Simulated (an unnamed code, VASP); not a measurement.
**Ce: VASP beside the unnamed code**

Contents of INCAR:

```
SYSTEM = Ce
PREC     = Accurate       ! precision mode
ENCUT    = 500            ! plane-wave cutoff, eV
EDIFF    = 1E-6           ! SCF threshold, eV
ISMEAR   = -1             ! smearing method
SIGMA    = 0.1            ! smearing width, eV
LREAL    = .FALSE.        ! projectors in reciprocal space
LASPH    = .TRUE.         ! aspherical terms in the spheres
NELM     = 200            ! most SCF steps
ALGO     = Normal         ! electronic algorithm
ISIF     = 2              ! what is computed and relaxed
LWAVE    = .FALSE.        ! write WAVECAR
LCHARG   = .TRUE.         ! write CHGCAR
GGA      = B5             ! functional
ALDAX    = 1.0          
AGGAX    = 1.0          
AGGAC    = 1.0          
ALDAC    = 0.0          
LELF     = .TRUE.         ! ELF
LVHAR    = .TRUE.       
NBANDS   = 12             ! bands
GGA_COMPAT= .FALSE.      
LMAXMIX  = 6              ! l up to which the mixer works
```

File KPOINTS:

```
Automatic mesh
0
G
  14 14 14
  0 0 0
```

Contents of POSCAR:

```
Ce
1.0
    0.0000000000      2.4800819735      2.4800819735
    2.4800819735      0.0000000000      2.4800819735
    2.4800819735      2.4800819735      0.0000000000
Ce
1
Direct
    0.0000000000      0.0000000000      0.0000000000
```

Input for the unnamed code:

```yaml
crystal:
  lattice:
    - [0.0, 2.4800819735, 2.4800819735]
    - [2.4800819735, 0.0, 2.4800819735]
    - [2.4800819735, 2.4800819735, 0.0]
  atoms:
    - { symbol: Ce, position: [0.0, 0.0, 0.0] }
hamiltonian:
  xc: blyp
  pseudopotentials:
    kind: paw
    paw:
      Ce: "pseudopotentials/Ce.paw"
basis:
  ecutwfc: 420
  fft_grid_basis: typed
kpoints:
  mp_grid: { grid: [14, 14, 14], shift: [0, 0, 0] }
magnetization:
  spin_polarized: false
scf:
  occupations: { method: fermi_dirac, width: 0.1 }
output:
  stress: true
```

Alike in both runs: task single point; functional BLYP; k mesh 14 × 14 × 14; occupations fermi-dirac, width 0.1 eV; no spin polarisation.

|  | VASP | unnamed code |
| --- | --- | --- |
| version | VASP 6.6.1 | unnamed code |
| potentials or method | VASP PAW PBE potentials, release 64 (Ce) | plane waves (420 eV) with PAW, scalar-relativistic |
| plane-wave cutoff (eV) | 500 | 420 |
| valence electrons in the cell | 12 | 12 |

|  | VASP | unnamed code | unnamed code less VASP |
| --- | --- | --- | --- |
| pressure (GPa) | -0.4 | 0.0 | +0.34 |

VASP's potentials were made for PBE, not for BLYP. With one functional, cell and mesh, what is left measures potentials, basis and numerics.

Neither program's run includes spin-orbit coupling.
